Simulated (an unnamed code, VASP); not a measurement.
## One calculation of Na, two programs

File INCAR:

```
SYSTEM = Na
PREC = Accurate
ENCUT = 520
EDIFF = 1E-6
ISMEAR = 0
SIGMA = 0.15
LREAL = .False.
LASPH = .True.
NELM = 60
ALGO = Normal
ISIF = 2
LWAVE = .False.
LCHARG = .False.
GGA = PS
NBANDS = 10
```

The input KPOINTS:

```
regular mesh
0
Gamma
  16 16 16
  0 0 0
```

File POSCAR:

```
Na
1.0
   -2.0645625000      2.0645625000      2.2233750000
    2.0645625000     -2.0645625000      2.2233750000
    2.0645625000      2.0645625000     -2.2233750000
Na
1
Direct
    0.0000000000      0.0000000000      0.0000000000
```

Input for the unnamed code:

```yaml
crystal:
  lattice:
    - [-2.0645625, 2.0645625, 2.223375]
    - [2.0645625, -2.0645625, 2.223375]
    - [2.0645625, 2.0645625, -2.223375]
  atoms:
    - { symbol: Na, position: [0.0, 0.0, 0.0] }
basis:
  ecutwfc: 420
kpoints:
  mp_grid: { grid: [16, 16, 16] }
hamiltonian:
  xc: pbesol
scf:
  occupations: { method: gaussian, width: 0.15 }
output:
  forces: true
  stress: true
  eigenvalues: true
```

Change from the starting cell: strain -0.025 along x and y, +0.050 along z, atoms carried along.

Alike in both runs: task single point; functional PBEsol; k mesh 16 × 16 × 16; occupations gaussian, width 0.15 eV; no spin polarisation.

|  | VASP | unnamed code |
| --- | --- | --- |
| version | VASP 6.6.1 | unnamed code |
| potentials or method | VASP PAW PBE potentials, release 64 (Na_pv) | scalar-relativistic, plane waves, PAW |
| plane-wave cutoff (eV) | 520 | 420 |
| valence electrons in the cell | 7 | 9 |

|  | VASP | unnamed code | unnamed code less VASP |
| --- | --- | --- | --- |
| gap on the k mesh at the Fermi level (eV) | none | none | - |
| pressure (GPa) | -0.3 | -0.3 | +0.02 |

VASP's potentials were made for PBE, not for PBEsol. A gap of «none» marks a metal or a gap that the smearing closes. VASP's potentials hold 7 valence electrons a cell and the unnamed code's 9, so a difference there can come from the potentials and not from the codes.
